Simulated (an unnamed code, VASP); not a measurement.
**Be2H: VASP beside the unnamed code**

```
Be H
1.0
     4.01150    0.00000    0.00000
     0.00000    4.01150    0.00000
     0.00000    0.00000    3.47790
Be H
4 2
Cartesian
  1.0029 3.0086 0.0000
  3.0086 1.0029 0.0000
  3.0086 3.0086 0.0000
  1.0029 1.0029 0.0000
  2.0057 0.0000 0.8802
  0.0000 2.0057 2.5977
```

Alike in both runs: task single point; functional PBE; k mesh 10 × 10 × 10; occupations gaussian, width 0.1 eV; no spin polarisation.

```csv
,VASP,unnamed code
version,VASP 6.6.1,unnamed code
potentials or method,"VASP PAW PBE potentials, release 64 (Be, H)","scalar-relativistic, plane waves, PAW"
plane-wave cutoff (eV),520,420
valence electrons in the cell,10,10
```

|  | VASP | unnamed code | unnamed code less VASP |
| --- | --- | --- | --- |
| gap on the k mesh at the Fermi level (eV) | none | none | - |
| pressure (GPa) | 0.0 | 0.0 | -0.01 |
| traceless stress, the component that is largest in VASP (GPa) | -0.06 | 0.00 | +0.056 |

A gap of «none» marks a metal or a gap that the smearing closes. The functional is the same, so the differences come from potentials, cutoffs and numerics.

Time and hardware:

|  | VASP | unnamed code |
| --- | --- | --- |
| wall time | not given | 26 s |
| run on | 1 core | 1 thread |
| processor | Intel Xeon 8259CL | Arm Neoverse N1 |
| launch command | `mpirun -np 1 vasp_std > vasp.out` | `dft run input.yaml --threads 1 --pin off --max-ram 2560MiB --backend cpu --events-out ev --progress --plain --runs-dir out` |

Each time is that of a single run on a host shared with other jobs, which can slow it. A run may also have computed things that aren't shown. The unnamed code was a development build.
